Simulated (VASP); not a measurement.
A run of VASP 6.6.1 is set up as follows.

Contents of INCAR:

```
PREC = Accurate
ENCUT = 520
EDIFF = 1E-6
ISMEAR = -1
SIGMA = 0.05
LREAL = Auto
LASPH = T
NELM = 80
ALGO = Normal
ISIF = 2
LWAVE = F
LCHARG = F
GGA = PE
IVDW = 12
NBANDS = 82
```

The input KPOINTS:

```
Automatic mesh
0
Gamma
  1 1 1
```

The input POSCAR:

```
H3CCl
1.0
    9.8538750000      0.0000000000      0.0000000000
    0.0000000000      9.8538750000      0.0000000000
    0.0000000000      0.0000000000      9.8538750000
C Cl H
8 8 24
Direct
    0.6972383961      0.7935355380      0.6968832058
    0.0293793051      0.4052212962      0.5862262308
    0.3924953381      0.3495071736      0.6278037828
    0.9703695247      0.8596516599      0.9092666591
    0.1166749122      0.5085715011      0.9150207406
    0.5706993442      0.4768174957      0.0040085753
    0.4605802286      0.1272189875      0.0613464246
    0.3008664104      0.6913117936      0.4080628179
    0.6075883853      0.6726693813      0.6049295328
   -0.0054191879      0.2279610813      0.5338914894
    0.3426875214      0.1941571209      0.5223833264
    0.8911113648      0.9971711636      1.0022351613
   -0.0558967919      0.4279534701      0.9513313290
    0.6053659094      0.6554578782      0.0231786987
    0.5465667060      0.1437302584      0.2213240984
    0.4069870990      0.5771232129      0.3330770890
    0.6507795157      0.8955969098      0.7038550824
    0.7097106468      0.7629079930      0.7970569953
    0.7994113991      0.7951897096      0.6563103348
   -0.0339764813      0.4317489313      0.6878613743
    0.1390924890      0.4226865066      0.5936141873
   -0.0121170605      0.4656645228      0.4948611587
    0.4746254646      0.4041455772      0.5683043473
    0.2919156170      0.4115538303      0.6299755172
    0.4145983179      0.3204932070      0.7381157159
    1.0656924306      0.8302114650      0.9623523741
    0.8979310170      0.7802311273      0.8946125255
    0.9967347871      0.8930902817      0.8054902259
    0.1381892910      0.5970443100      0.9847800992
    0.1950806155      0.4406794281      0.9482259517
    0.1085055372      0.5486369575      0.8096205807
    0.6474305793      0.4402430516     -0.0804252134
    0.5977343938      0.4332305819      0.1119559564
    0.4594131750      0.4831195849     -0.0067181692
    0.4624475143      0.2442693864      0.0098133983
    0.5127728939      0.0558257538     -0.0117111289
    0.3531199655      0.0990168842      0.0715961995
    0.3627709911      0.7348378176      0.4866207456
    0.2875315548      0.7679009527      0.3277898289
    0.2201874897      0.6433509660      0.4491735485
```

Potentials or basis: VASP PAW PBE potentials, release 64 (C, Cl, H).

The run is started by

```console
$ cat potpaw_PBE.64/C/POTCAR potpaw_PBE.64/Cl/POTCAR potpaw_PBE.64/H/POTCAR > POTCAR
$ mpirun -np 1 vasp_gam > vasp.out
```

(1) Predict the band gap on the k mesh.

(2) Predict the largest force.

(3) What does it give for the dispersion energy per atom?

Results:

(1) 4.33 eV.

(2) 3.832 eV/Å.

(3) -0.035 eV.

Caveat: the k points lie up to 0.64 Å⁻¹ apart.

Cost: the PBE+D3(BJ) single point behind this (40 atoms in its input) needed 1.9 min of wall time on one MPI rank of Intel Xeon 6975P-C (Granite Rapids). The host was shared, so the time is rough.
